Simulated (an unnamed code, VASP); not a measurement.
## Two plane-wave programs on ScAs4

File INCAR:

```
PREC = Accurate ; ENCUT = 500
EDIFF = 1E-6 ; ISMEAR = 0
SIGMA = 0.1 ; LREAL = False
LASPH = True ; NELM = 120
ALGO = Normal ; ISIF = 2
LWAVE = False ; LCHARG = False
GGA = PE ; NBANDS = 24
GGA_COMPAT = False
```

KPOINTS

```
Automatic mesh
0
Gamma
  6 6 6
```

Contents of POSCAR:

```
ScAs4
1.0
   -3.4552544200      3.4552544200      2.1452412600
    3.4552544200     -3.4552544200      2.1452412600
    3.4552544200      3.4552544200     -2.1452412600
Sc As
1 4
Direct
    0.0000000000      0.0000000000      0.0000000000
    0.6034164200      0.2047435300      0.8081599500
    0.3965835800      0.7952564700      0.1918400500
    0.2047435300      0.3965835800      0.6013271100
    0.7952564700      0.6034164200      0.3986728900
```

Input for the unnamed code:

```yaml
crystal:
  lattice:
    - [-3.45525442, 3.45525442, 2.14524126]
    - [3.45525442, -3.45525442, 2.14524126]
    - [3.45525442, 3.45525442, -2.14524126]
  atoms:
    - { symbol: Sc, position: [0.0, 0.0, 0.0] }
    - { symbol: As, position: [0.60341642, 0.20474353, 0.80815995] }
    - { symbol: As, position: [0.39658358, 0.79525647, 0.19184005] }
    - { symbol: As, position: [0.20474353, 0.39658358, 0.60132711] }
    - { symbol: As, position: [0.79525647, 0.60341642, 0.39867289] }
basis:
  ecutwfc: 420
kpoints:
  mp_grid: { grid: [6, 6, 6] }
hamiltonian:
  xc: pbe
scf:
  occupations: { method: gaussian, width: 0.1 }
  lower_state_search: "off"
output:
  forces: true
  stress: true
  eigenvalues: true
```

Change from the starting cell: species swapped into the VAu4 type (I4/m, No. 87).

Alike in both runs: task single point; functional PBE; k mesh 6 × 6 × 6; occupations gaussian, width 0.1 eV; no spin polarisation.

|  | VASP | unnamed code |
| --- | --- | --- |
| version | VASP 6.6.1 | unnamed code |
| potentials or method | VASP PAW PBE potentials, release 64 (Sc_sv, As) | scalar-relativistic, plane waves, PAW |
| plane-wave cutoff (eV) | 500 | 420 |
| valence electrons in the cell | 31 | 71 |

The unnamed code gave:

| Quantity | Value |
| --- | --- |
| gap on the k mesh at the Fermi level (eV) | none |
| pressure (GPa) | -4.8 |
| traceless stress, the component that is largest in VASP (GPa) | -2.80 |
| rms of the force components (eV/Å) | 0.376 |

**Question.** Which values does VASP return?

**Answer.** gap on the k mesh at the Fermi level (eV): none; pressure (GPa): -4.7; traceless stress, the component that is largest in VASP (GPa): -2.80; rms of the force components (eV/Å): 0.375.

Atom by atom the forces differ by 0.004 eV/Å (rms over components). A gap of «none» marks a metal or a gap that the smearing closes. VASP's potentials hold 31 valence electrons a cell and the unnamed code's 71, so a difference there can come from the potentials and not from the codes.

How long it took:

|  | unnamed code | VASP |
| --- | --- | --- |
| wall time | 20 s | not given |
| run on | 1 thread | 1 core |
| processor | Intel Xeon at 2.5 GHz (Skylake/Cascade Lake) | virtual AMD Turin |
| launch command | `dft run input.yaml --threads 1 --pin off --max-ram 2560MiB --backend cpu --events-out ev --progress --plain --runs-dir out` | `mpirun -np 1 vasp_std > vasp.out` |

Each time is that of a single run on a host shared with other jobs, which can slow it. A run may also have computed things that aren't shown. The unnamed code was a development build.
